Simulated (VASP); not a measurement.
# Cr (Im-3m) in VASP: a series of runs

The runs below take Cr through single point, with PBE.

Everything below comes from runs of VASP 6.6.1. Logs are shortened: lines on timing, memory, paths and dates and some standing lists are left out, and cuts for length are marked.

**1. The cell of the first run**

The structure is cubic, space group Im-3m (No. 229). The conventional cell has a = 2.848 Å, b = 2.848 Å, c = 2.848 Å, α = 90.00°, β = 90.00°, γ = 90.00°. Within 3.3 Å of Cr (site symmetry m-3m) lie 14 Cr at 2.47 to 2.85 Å.

**2. Single point, PBE**

Input file INCAR:

```
PREC = Accurate
ENCUT = 520
EDIFF = 1E-6
ISMEAR = 0
SIGMA = 0.1
LREAL = False
LASPH = True
NELM = 100
ALGO = Fast
ISIF = 2
LWAVE = False
LCHARG = False
GGA = PE
NBANDS = 12
ISYM = 0
```

Input file KPOINTS:

```
Automatic mesh
0
Gamma
  15 15 17
```

Input file POSCAR:

```
Cr
1.0
    2.4662931341      0.0000000000      0.0000000000
   -0.8220977114      2.3252434660      0.0000000000
    0.8220977114      1.1626217330      2.0137199116
Cr
1
Direct
    0.0000000000      0.0000000000      0.0000000000
```

Potentials or basis: VASP PAW PBE potentials, release 64 (Cr_pv).

Run with:

```bash
$ cat potpaw_PBE.64/Cr_pv/POTCAR > POTCAR
$ mpirun -np 1 vasp_std > vasp.out
```

OUTCAR:

```text
PREC = Accurate
   ENCUT = 520
   EDIFF = 1E-6
   ISMEAR = 0
   LREAL = False
   LASPH = True
   NELM = 100
   ISIF = 2
   GGA = PE
   ISYM = 0

 ion  position               nearest neighbor table
   1  0.000  0.000  0.000-

IMPORTANT INFORMATION: All symmetrisations will be switched off!
NOSYMM: (Re-)initialisation of all symmetry stuff for point group C_1.

----------------------------------------------------------------------------------------

                                     Primitive cell

  volume of cell :      11.5481

  direct lattice vectors                    reciprocal lattice vectors
     2.466293134  0.000000000  0.000000000     0.405466806  0.143354164 -0.248296696
    -0.822097711  2.325243466  0.000000000     0.000000000  0.430062492 -0.248296696
     0.822097711  1.162621733  2.013719912     0.000000000  0.000000000  0.496593391

  length of vectors
     2.466293134  2.466293134  2.466293134     0.496593391  0.496593391  0.496593391

  position of ions in fractional coordinates (direct lattice)
     0.000000000  0.000000000  0.000000000

  ion indices of the primitive-cell ions
   primitive index   ion index
                 1           1

----------------------------------------------------------------------------------------

 KPOINTS: Automatic mesh

Automatic generation of k-mesh.
 Grid dimensions read from file:
 generate k-points for:   15   15   17

 Generating k-lattice:

  Cartesian coordinates                     Fractional coordinates (reciprocal lattice)
     0.027031120  0.009556944 -0.016553113     0.066666667 -0.000000000  0.000000000
     0.000000000  0.028670833 -0.016553113     0.000000000  0.066666667  0.000000000
     0.000000000  0.000000000  0.029211376     0.000000000  0.000000000  0.058823529

  Length of vectors
     0.033106226  0.033106226  0.029211376

  Shift w.r.t. Gamma in fractional coordinates (k-lattice)
     0.000000000  0.000000000  0.000000000

 -----------------------------------------------------------------------------
|                                                                             |
|           W    W    AA    RRRRR   N    N  II  N    N   GGGG   !!!           |
|           W    W   A  A   R    R  NN   N  II  NN   N  G    G  !!!           |
|           W    W  A    A  R    R  N N  N  II  N N  N  G       !!!           |
|           W WW W  AAAAAA  RRRRR   N  N N  II  N  N N  G  GGG   !            |
|           WW  WW  A    A  R   R   N   NN  II  N   NN  G    G                |
|           W    W  A    A  R    R  N    N  II  N    N   GGGG   !!!           |
|                                                                             |
|     Your reciprocal lattice and k-lattice belong to different lattice       |
|     classes:                                                                |
|                                                                             |
|        The reciprocal lattice is face-centered cubic,                       |
|        whereas your k-lattice is base-centered monoclinic.                  |
|                                                                             |
|     Results are often still useful ...                                      |
|                                                                             |
 -----------------------------------------------------------------------------

 WARNING: IBZKPT: internal override: KBLOWUP is changed to .FALSE.
      ... skipping the blow-up phase ...

 Subroutine IBZKPT returns following result:
 ===========================================

 Found   1913 irreducible k-points:

 Following reciprocal coordinates:
            Coordinates               Weight
  0.000000  0.000000  0.000000      1.000000
  0.066667 -0.000000  0.000000      2.000000
  0.133333 -0.000000 -0.000000      2.000000
  0.200000 -0.000000 -0.000000      2.000000
  0.266667 -0.000000 -0.000000      2.000000
  0.333333 -0.000000  0.000000      2.000000
[... 16 lines left out ...]
 -0.066667  0.066667 -0.000000      2.000000
  0.000000  0.133333 -0.000000      2.000000
 [... further k-points ...]
   k-points           NKPTS =   1913   k-points in BZ     NKDIM =   1913   number of bands    NBANDS=     12
   number of dos      NEDOS =    301   number of ions     NIONS =      1
   total plane-waves  NPLWV =   5832
   dimension x,y,z NGX =    18 NGY =   18 NGZ =   18
   dimension x,y,z NGXF=    36 NGYF=   36 NGZF=   36
   ions per type =               1
   NGX,Y,Z   is equivalent  to a cutoff of  12.13, 12.13, 12.13 a.u.
   NGXF,Y,Z  is equivalent  to a cutoff of  24.27, 24.27, 24.27 a.u.
 SYSTEM =  unknown system
   PREC   = accura    normal or accurate (medium, high low for compatibility)
   ISTART =      0    job   : 0-new  1-cont  2-samecut
   ICHARG =      2    charge: 1-file 2-atom 10-const
   ISPIN  =      1    spin polarized calculation?
   LNONCOLLINEAR =      F non collinear calculations
   LSORBIT =      F    spin-orbit coupling
   LASPH  =      T    aspherical Exc in radial PAW
   ENCUT  =  520.0 eV  38.22 Ry    6.18 a.u.   4.59  4.59  4.59*2*pi/ulx,y,z
   NELM   =    100;   NELMIN=  2; NELMDL= -5     # of ELM steps
   EDIFF  = 0.1E-05   stopping-criterion for ELM
   LREAL  =      F    real-space projection
   EDIFFG = 0.1E-04   stopping-criterion for IOM
   NSW    =      0    number of steps for IOM
   IBRION =     -1    ionic relax: 0-MD 1-quasi-New 2-CG
   NFREE  =      0    steps in history (QN), initial steepest desc. (CG)
   ISIF   =      2    stress and relaxation
   ISYM   =      0    0-nonsym 1-usesym 2-fastsym
   POTIM  = 0.5000    time-step for ionic-motion
   TEBEG  =    0.0;   TEEND  =   0.0 temperature during run
   PSTRESS=    0.0 pullay stress
   NELECT =      12.0000    total number of electrons
   NUPDOWN=      -1.0000    fix difference up-down
   EMIN   =  10.00;   EMAX   =-10.00  energy-range for DOS
   EFERMI =   0.00;   METHOD = LEGACY
   ISMEAR =     0;   SIGMA  =   0.10  broadening in eV -4-tet -1-fermi 0-gaus
   EFERMI_NEDOS =   21; number of points for ismear=-14 and -15
   IALGO  =     68    algorithm
   IMIX   =      4    mixing-type and parameters
     AMIX     =   0.40;   BMIX     =  1.00
     AMIX_MAG =   1.60;   BMIX_MAG =  1.00
  volume/ion in A,a.u.               =      11.55        77.93
  Fermi-wavevector in a.u.,A,eV,Ry     =   1.658178  3.133502 37.409963  2.749555
  Thomas-Fermi vector in A             =   2.745804
   LORBIT       =      0    0 simple, 1 ext, 2 COOP (PROOUT), +10 PAW based schemes
   GGA     = PE    functional components
   LHFCALC =     F    Hartree Fock is set to
   AEXX    =    0.0000 exact exchange contribution
   IVDW    =     0    specifies the selected vdW correction
   LEPSILON=     F    determine dielectric tensor
   LRPA    =     F    only Hartree local field effects (RPA)
 non-spin polarized calculation
 RMM-DIIS sequential band-by-band and
 Gauss-broadening in eV      SIGMA  =   0.10
  energy-cutoff  :      520.00
  volume of cell :       11.55
 maximum number of plane-waves:       324
   NGX =  9   NGY =  9   NGZ =  9

 number of electron      11.9999994 magnetization

 Free energy of the ion-electron system (eV)
  ---------------------------------------------------
  ext. energy  EPLUGINS =         0.00000000
  ---------------------------------------------------
  free energy    TOTEN  =        -9.51527513 eV

  energy without entropy =       -9.51098012  energy(sigma->0) =       -9.51312763

 E-fermi :  10.9968     XC(G=0): -13.6736

 val. band max:       10.9961657716   @ k =  -0.0667  -0.0667   0.4706
 cond. band min:      10.9969922618   @ k =   0.0667   0.4667   0.0588
 fundamental gap:      0.0008264902
 Fermi energy:        10.9967714826

 k-point     1 :       0.0000    0.0000    0.0000
  band No.  band energies     occupation
      1     -31.7408      2.00000
      2     -31.7370      2.00000
      3     -31.7341      2.00000
      4       3.1184      2.00000
      5      10.0714      2.00000
      6      10.0739      2.00000
      7      10.0764      2.00000
      8      12.1289      0.00000
      9      12.1292      0.00000
     10      18.1019      0.00000
     11      33.2781      0.00000
     12      33.2799      0.00000

 k-point     2 :       0.0667   -0.0000    0.0000
  band No.  band energies     occupation
      1     -31.7784      2.00000
      2     -31.7505      2.00000
      3     -31.7374      2.00000
      4       3.3136      2.00000
      5       9.9979      2.00000
      6      10.0610      2.00000
      7      10.2063      2.00000
      8      12.0450      0.00000
      9      12.1345      0.00000
     10      18.1018      0.00000
     11      32.8222      0.00000
     12      33.2342      0.00000

 k-point     3 :       0.1333   -0.0000   -0.0000
  band No.  band energies     occupation
      1     -31.8945      2.00000
      2     -31.7860      2.00000
      3     -31.7386      2.00000
      4       3.8747      2.00000
      5       9.7895      2.00000
      6       9.9934      2.00000
      7      10.5902      2.00000
      8      11.8714      0.00000
      9      12.1538      0.00000
     10      18.1017      0.00000
     11      31.5327      0.00000
     12      32.8438      0.00000
[... 286 lines left out ...]
 k-point    23 :      -0.0667    0.0667   -0.0000
  band No.  band energies     occupation
      1     -31.7756      2.00000
      2     -31.7499      2.00000
      3     -31.7409      2.00000
      4       3.3135      2.00000
      5       9.9960      2.00000
      6      10.0610      2.00000
      7      10.2085      2.00000
      8      12.0450      0.00000
      9      12.1343      0.00000
     10      18.1018      0.00000
     11      32.8302      0.00000
     12      33.2855      0.00000

 k-point    24 :       0.0000    0.1333   -0.0000
  band No.  band energies     occupation
      1     -31.8945      2.00000
      2     -31.7860      2.00000
      3     -31.7386      2.00000
      4       3.8747      2.00000
      5       9.7895      2.00000
      6       9.9934      2.00000
      7      10.5902      2.00000
      8      11.8714      0.00000
      9      12.1538      0.00000
     10      18.1017      0.00000
     11      31.5327      0.00000
     12      32.8444      0.00000

 [... further k-points ...]

------------------------ aborting loop because EDIFF is reached ----------------------------------------

  FORCE on cell =-STRESS in cart. coord.  units (eV):
  Direction    XX          YY          ZZ          XY          YZ          ZX
  --------------------------------------------------------------------------------------
  -------------------------------------------------------------------------------------
  Total       -0.0281144     -0.0412557     -0.0666995     -0.0185834     -0.0008600     -0.0006088
  in kB       -3.9005591     -5.7237690     -9.2538199     -2.5782406     -0.1193121     -0.0844699
  external PRESSURE =      -6.2927160 kB  Pullay stress =       0.0000000 kB

 VOLUME and BASIS-vectors are now :
 -----------------------------------------------------------------------------
  energy-cutoff  :      520.00
  volume of cell :       11.55
      direct lattice vectors                 reciprocal lattice vectors
     2.466293134  0.000000000  0.000000000     0.405466806  0.143354164 -0.248296696
    -0.822097711  2.325243466  0.000000000     0.000000000  0.430062492 -0.248296696
     0.822097711  1.162621733  2.013719912     0.000000000  0.000000000  0.496593391

 POSITION                                       TOTAL-FORCE (eV/Angst)
 -----------------------------------------------------------------------------------
      0.00000      0.00000      0.00000         0.000001      0.000001      0.000000
 -----------------------------------------------------------------------------------
    total drift:                                0.000001      0.000001      0.000000

  FREE ENERGIE OF THE ION-ELECTRON SYSTEM (eV)
  ---------------------------------------------------
  free  energy   TOTEN  =        -9.5152751324 eV

  energy  without entropy=       -9.5109801189  energy(sigma->0) =       -9.51312763
```

Wall time 4.3 min (1 thread of Intel Xeon 8259CL, shared host); peak memory 0.35 GiB.

What came out:

* Free energy: -9.5153 eV
* Pressure: -0.6 GPa
* Band gap on the k mesh: zero (bands 6 and 7 overlap by 3.24 eV)

Levels at points of the mesh, in eV from the Fermi level:
| k point | band 2 | band 3 | band 4 | band 5 | band 6 | band 7 | band 8 | band 9 | band 10 | band 11 |
| --- | --- | --- | --- | --- | --- | --- | --- | --- | --- | --- |

Caveat: the run has no spin polarisation. Spin polarisation is off, so any magnetic state and its effect on volume and gap are missing.

**3. Single point, PBE**

Input file INCAR:

```
PREC = Accurate
ENCUT = 600
EDIFF = 1E-6
ISMEAR = 0
SIGMA = 0.1
LREAL = False
LASPH = True
NELM = 120
ALGO = Normal
ISIF = 2
LWAVE = False
LCHARG = True
GGA = PE
LELF = True
LVHAR = True
NBANDS = 13
GGA_COMPAT = False
```

Input file KPOINTS:

```
Automatic mesh
0
Gamma
  20 20 20
```

Input file POSCAR:

```
Cr
1.0
   -1.4239150042      1.4239150042      1.4239150042
    1.4239150042     -1.4239150042      1.4239150042
    1.4239150042      1.4239150042     -1.4239150042
Cr
1
Direct
    0.0000000000      0.0000000000      0.0000000000
```

Potentials or basis: VASP PAW PBE potentials, release 64 (Cr_sv).

Run with:

```bash
$ cat potpaw_PBE.64/Cr_sv/POTCAR > POTCAR
$ mpirun -np 1 vasp_std > vasp.out
```

Wall time 63 s (1 thread of AMD EPYC 7R43 (Zen 3), shared host); peak memory 0.12 GiB.

Results (log left out):

```
Free energy            : -9.6098 eV
Pressure               : -3.1 GPa
Band gap on the k mesh : zero (bands 7 and 8 overlap by 3.37 eV)
```

Levels at points of the mesh, in eV from the Fermi level:
| k point | band 3 | band 4 | band 5 | band 6 | band 7 | band 8 | band 9 | band 10 | band 11 | band 12 |
| --- | --- | --- | --- | --- | --- | --- | --- | --- | --- | --- |
| (0.00, 0.00, 0.00) | -42.70 | -42.70 | -7.92 | -0.93 | -0.93 | -0.93 | 1.14 | 1.14 | 22.35 | 22.35 |
| (0.50, 0.00, 0.00) | -42.99 | -42.71 | -4.47 | -2.48 | 1.04 | 1.14 | 1.48 | 2.84 | 9.88 | 17.09 |
| (0.50, 0.50, 0.50) | -43.33 | -43.33 | -4.35 | -4.35 | 2.45 | 2.45 | 2.45 | 10.55 | 10.55 | 10.55 |

Caveat: the cell stands under tension; the run has no spin polarisation. Spin polarisation is off, so any magnetic state and its effect on volume and gap are missing.

The gap in the log of VASP goes by the Fermi energy; the results here count the filled bands.